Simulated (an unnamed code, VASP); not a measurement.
## Hf3TiO8: VASP beside the unnamed code

```
Hf O Ti
1.0
     3.52237    0.00000    0.00000
     0.00000    7.07820    0.00000
     0.00000    0.00000    5.21931
Hf O Ti
3 8 1
Direct
  0.50000 0.00000 0.50895
  0.00000 0.75103 0.00135
  0.00000 0.24897 0.00135
  0.50000 0.73983 0.31956
  0.00000 0.00000 0.20813
  0.00000 0.00000 0.70562
  0.50000 0.75038 0.80968
  0.50000 0.26017 0.31956
  0.00000 0.50000 0.17199
  0.00000 0.50000 0.65466
  0.50000 0.24962 0.80968
  0.50000 0.50000 0.48948
```

Alike in both runs: task single point; functional PBE; k mesh 8 × 4 × 6; occupations fermi-dirac, width 0.02 eV; no spin polarisation.

|  | VASP | unnamed code |
| --- | --- | --- |
| version | VASP 6.6.1 | unnamed code |
| potentials or method | VASP PAW PBE potentials, release 64 (Hf_pv, O, Ti_sv) | plane waves, PAW |
| plane-wave cutoff (eV) | 600 | 420 |
| valence electrons in the cell | 90 | 138 |

|  | VASP | unnamed code | unnamed code less VASP |
| --- | --- | --- | --- |
| gap on the k mesh at the Fermi level (eV) | 2.69 | 2.72 | +0.028 |
| pressure (GPa) | 3.2 | 5.8 | +2.62 |
| rms of the force components (eV/Å) | 0.059 | 0.044 | -0.0150 |

With one functional, cell and mesh, what is left measures potentials, basis and numerics. VASP's potentials hold 90 valence electrons a cell and the unnamed code's 138, so a difference there can come from the potentials and not from the codes.

Spin-orbit coupling is off throughout.

Cost of the runs:

|  | VASP | unnamed code |
| --- | --- | --- |
| wall time | not given | 5 s |
| run on | 1 core | 2 threads |
| processor | Intel Xeon 8259CL | AMD EPYC 7R13 (Zen 3) |
| GPUs | none | 1 NVIDIA H100 GPU |
| launch command | `mpirun -np 1 vasp_std > vasp.out` | not recorded |

Each run was timed once on a host shared with other jobs, which can slow it. A time includes anything else that the run computed. The unnamed code was a development build. These times show the scale of the cost.
